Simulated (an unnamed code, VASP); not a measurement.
# Hf2Ge3: VASP beside the unnamed code

File INCAR:

```
ALGO     = Normal         # electronic algorithm
EDIFF    = 1E-6           # SCF threshold, eV
EDIFFG   = -0.04          # ionic threshold
ENCUT    = 600            # plane-wave cutoff, eV
GGA      = PE             # functional
IBRION   = 2              # ionic algorithm
ISIF     = 3              # what is computed and relaxed
ISMEAR   = 0              # smearing method
LASPH    = True           # aspherical terms in the spheres
LCHARG   = False          # write CHGCAR
LREAL    = False          # projectors in reciprocal space
LWAVE    = False          # write WAVECAR
NELM     = 80             # most SCF steps
NSW      = 90             # ionic steps
PREC     = Accurate       # precision mode
SIGMA    = 0.1            # smearing width, eV
```

KPOINTS

```
k-points
0
Gamma
  6 6 4
```

The input POSCAR:

```
Hf2Ge3
1.0
    4.5495453400      0.0000000000      0.0000000000
   -2.2747726700      3.9400218400      0.0000000000
    0.0000000000      0.0000000000      5.3988835700
Hf Ge
2 3
Direct
    0.0000000000      0.0000000000      0.7388707800
    0.0000000000      0.0000000000      0.2611292200
    0.5000000000      0.0000000000      0.5000000000
    0.0000000000      0.5000000000      0.5000000000
    0.5000000000      0.5000000000      0.5000000000
```

Input for the unnamed code:

```yaml
crystal:
  lattice:
    - [4.54954534, 0.0, 0.0]
    - [-2.27477267, 3.94002184, 0.0]
    - [0.0, 0.0, 5.39888357]
  atoms:
    - { symbol: Hf, position: [0.0, 0.0, 0.73887078] }
    - { symbol: Hf, position: [0.0, 0.0, 0.26112922] }
    - { symbol: Ge, position: [0.5, 0.0, 0.5] }
    - { symbol: Ge, position: [0.0, 0.5, 0.5] }
    - { symbol: Ge, position: [0.5, 0.5, 0.5] }
basis:
  ecutwfc: 420
kpoints:
  mp_grid: { grid: [6, 6, 4] }
hamiltonian:
  xc: pbe
scf:
  occupations: { method: gaussian, width: 0.1 }
  lower_state_search: "off"
output:
  forces: true
  stress: true
  eigenvalues: true
relax:
  adjacent_minimum: "off"
  f_tol: 0.04
  max_steps: 70
  cell: { stress_tol: 0.4 }
```

Alike in both runs: task relaxation of cell and atoms; functional PBE; k mesh 6 × 6 × 4; occupations gaussian, width 0.1 eV; no spin polarisation.

|  | VASP | unnamed code |
| --- | --- | --- |
| version | VASP 6.6.1 | unnamed code |
| potentials or method | VASP PAW PBE potentials, release 64 (Hf_pv, Ge_d), cutoff 600 eV | scalar-relativistic, plane waves, PAW |
| valence electrons in the cell | 62 | 94 |

```tsv
	VASP	unnamed code	unnamed code less VASP
gap on the k mesh at the Fermi level, each at its own relaxed structure (eV)	none	none	-
relaxed volume (Å³/atom)	27.08	27.43	+0.352
relaxed length of the cell vector where the two differ most in proportion (Å)	5.641	5.711	+0.0708
```

A gap of «none» marks a metal or a gap that the smearing closes. VASP's potentials hold 62 valence electrons a cell and the unnamed code's 94, so a difference there can come from the potentials and not from the codes.

Spin-orbit coupling is off throughout. Noted on VASP's run: the volume moved by over 15 %.

Cost of the runs:

- unnamed code: 111 s of wall time on 1 thread of an Intel Xeon at 2.7 GHz, started by `dft run input.yaml --threads 1 --pin off --max-ram 2560MiB --backend cpu --events-out ev --progress --plain --runs-dir out`.

Each run was timed once on a shared host, so it is rough. The unnamed code's time covers its whole relaxation, of 9 steps. The unnamed code was a development build.
